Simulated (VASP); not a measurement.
**GaGe3: single point with HSE06**

Crystal: GaGe3.

```
Ge Ga
1.0
     4.27847    0.00000    0.00000
     0.00000    4.27847    0.00000
     0.00000    0.00000    4.27847
Ge Ga
3 1
Direct
  0.50000 0.50000 0.00000
  0.50000 0.00000 0.50000
  0.00000 0.50000 0.50000
  0.00000 0.00000 0.00000
```

* Program: VASP 6.6.1
* Task: single point
* Functional: HSE06
* Potentials or basis: VASP PAW PBE potentials, release 64 (Ge_d, Ga_d)
* Cutoff: 520 eV
* k mesh: 4 × 4 × 4
* Occupations: fermi-dirac, width 0.05 eV
* Spin: no spin polarisation
* Dipole correction: no
* Grid for exact exchange (PRECFOCK): Normal
* Further INCAR settings: ALGO = Normal; EDIFF = 1e-06; NBANDS = 36
* Share of exact exchange: 0.25
* Screening parameter: 0.2079 1/Å

```yaml
Pressure: -2.5 GPa
Band_gap_on_the_k_mesh: zero (an odd number of electrons rules out a gap without spin polarisation)
```

Levels at points of the mesh, in eV from the Fermi level:
| k point | band 23 | band 24 | band 25 | band 26 | band 27 | band 28 | band 29 | band 30 | band 31 | band 32 |
| --- | --- | --- | --- | --- | --- | --- | --- | --- | --- | --- |
| (0.00, 0.00, 0.00) | -6.19 | -4.32 | -4.32 | -4.32 | -3.58 | 3.01 | 3.01 | 3.01 | 4.01 | 4.01 |
| (0.50, 0.00, 0.00) | -5.67 | -3.60 | -2.21 | -2.21 | -1.52 | -1.52 | -0.06 | 0.24 | 5.03 | 5.17 |
| (0.50, 0.50, 0.00) | -9.93 | -8.09 | -0.80 | -0.18 | -0.18 | 0.02 | 0.24 | 0.24 | 0.87 | 1.74 |
| (0.50, 0.50, 0.50) | -8.74 | -6.18 | -5.84 | -5.61 | -5.61 | -5.61 | 7.41 | 7.41 | 7.49 | 7.49 |

Run time: 21 min on 4 MPI ranks on Intel(R) Xeon(R) Platinum 8488C (Sapphire Rapids) (shared host), peak memory 0.32 GiB a rank.

Caveat: the k points lie up to 0.37 Å⁻¹ apart, too coarse for converged energies and pressures of a metal; the PAW data sets were made with another functional, which shifts forces and pressure a little; an odd number of electrons without spin polarisation forces a metal; a magnetic or distorted state may lie lower.
